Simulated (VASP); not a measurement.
A run of VASP 6.6.1:

Contents of INCAR:

```
  PREC = Accurate
  ENCUT = 520
  EDIFF = 1E-6
  ISMEAR = 0
  SIGMA = 0.05
  LREAL = False
  LASPH = True
  NELM = 120
  ALGO = Normal
  ISIF = 2
  LWAVE = False
  LCHARG = False
  GGA = CA
  NBANDS = 134
  GGA_COMPAT = False
```

File KPOINTS:

```
regular mesh
0
Gamma
  5 5 2
```

File POSCAR:

```
Ba3Zr2Ge9O9
1.0
    3.9750346016      0.0000000000      0.0000000000
    0.0000000000      3.9750346016      0.0000000000
    0.0000000000      0.0000000000     24.7179961077
O Ge Ba Zr
9 9 3 2
Direct
    0.5000000000      0.0000000000      0.0000000000
    0.0000000000      0.5000000000      0.5149146953
    0.5000000000      0.5000000000      0.5857133148
    0.0000000000      0.5000000000      0.6715853312
    0.5000000000      0.0000000000      0.6715853312
    0.5000000000      0.5000000000      0.7574573477
    0.0000000000      0.5000000000      0.8433293641
    0.5000000000      0.0000000000      0.8433293641
    0.5000000000      0.5000000000      0.9292013805
    0.0000000000      0.0000000000      0.0300300172
    0.0000000000      0.5000000000      0.0868868498
    0.5000000000      0.5000000000      0.1437436824
    0.5000000000      1.0000000000      0.2006005151
    0.0000000000      0.0000000000      0.2574573477
    0.0000000000      0.5000000000      0.3143141803
    0.5000000000      0.5000000000      0.3711710129
    0.5000000000      0.0000000000      0.4280278455
    0.0000000000      0.0000000000      0.4848846781
    0.0000000000      0.0000000000      0.5857133148
    0.0000000000      0.0000000000      0.7574573477
    0.0000000000      0.0000000000      0.9292013805
    0.5000000000      0.5000000000      0.6715853312
    0.5000000000      0.5000000000      0.8433293641
```

Potentials or basis: VASP PAW LDA potentials, release 64 (O, Ge_d, Ba_sv, Zr_sv).

The run is started by

```console
$ cat potpaw_LDA.64/O/POTCAR potpaw_LDA.64/Ge_d/POTCAR potpaw_LDA.64/Ba_sv/POTCAR potpaw_LDA.64/Zr_sv/POTCAR > POTCAR
$ mpirun -np 1 vasp_std > vasp.out
```

Hardware: 1 thread of Intel Xeon 8259CL (shared host).

How long does it take, and how much memory?

Run time: 61 min on 1 thread of Intel Xeon 8259CL, on a shared host, peak memory 0.66 GiB. Counts: scf iterations 23, k points 12.
